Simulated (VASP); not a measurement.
Wanted: the native input for a VASP 6.6.1 run.

| Item | Value |
| --- | --- |
| Task | single point |
| Functional | PBEsol |
| Potentials or basis | VASP PAW PBE potentials, release 64 (Cd, I) |
| Cutoff | 500 eV |
| k mesh | 6 × 6 × 4 |
| Occupations | gaussian, width 0.01 eV |
| Spin | no spin polarisation |
| Dipole correction | no |
| Further INCAR settings | ALGO = Normal; EDIFF = 1e-06; NBANDS = 20 |

The structure of CdI2 lies in POSCAR:

```
CdI2
1.0
    4.2417115631      0.0000000000      0.0000000000
   -2.1208557816      3.6734299692      0.0000000000
    0.0000000000      0.0000000000      6.9550842261
Cd I
1 2
Direct
    0.0000000000      0.0000000000      0.0000000000
    0.3333333333      0.6666666667      0.2442538740
    0.6666666667      0.3333333333      0.7557461260
```

This cell differs from its parent crystal: in-plane strain +0.005.

These files were run (other wordings do the same):

INCAR

```
ALGO = Normal ; EDIFF = 1E-6
ENCUT = 500 ; GGA = PS
GGA_COMPAT = F ; ISIF = 2
ISMEAR = 0 ; LASPH = T
LCHARG = T ; LELF = T
LREAL = F ; LVHAR = T
LWAVE = F ; NBANDS = 20
NELM = 120 ; PREC = Accurate
SIGMA = 0.01
```

KPOINTS

```
k-points
0
Gamma
  6 6 4
```

Potentials or basis: VASP PAW PBE potentials, release 64 (Cd, I).

Command:

```bash
$ cat potpaw_PBE.64/Cd/POTCAR potpaw_PBE.64/I/POTCAR > POTCAR
$ mpirun -np 1 vasp_std > vasp.out
```

It gave:

```yaml
Pressure: -0.1 GPa
Largest_force: 0.003 eV/Å
Band_gap_on_the_k_mesh: 2.34 eV (least direct gap 2.54 eV)
```

Caveat: the cell differs from its parent crystal (in-plane strain +0.005); the PAW data sets were made with another functional, which shifts forces and pressure a little; spin-orbit coupling is left out, which moves the levels of the heavy elements; this functional lacks dispersion, which binds layers or chains, so the pressure and a relaxed spacing across them are unreliable.

It took 61 s on 1 thread of Intel Xeon 8259CL (shared host), peak memory 0.24 GiB.
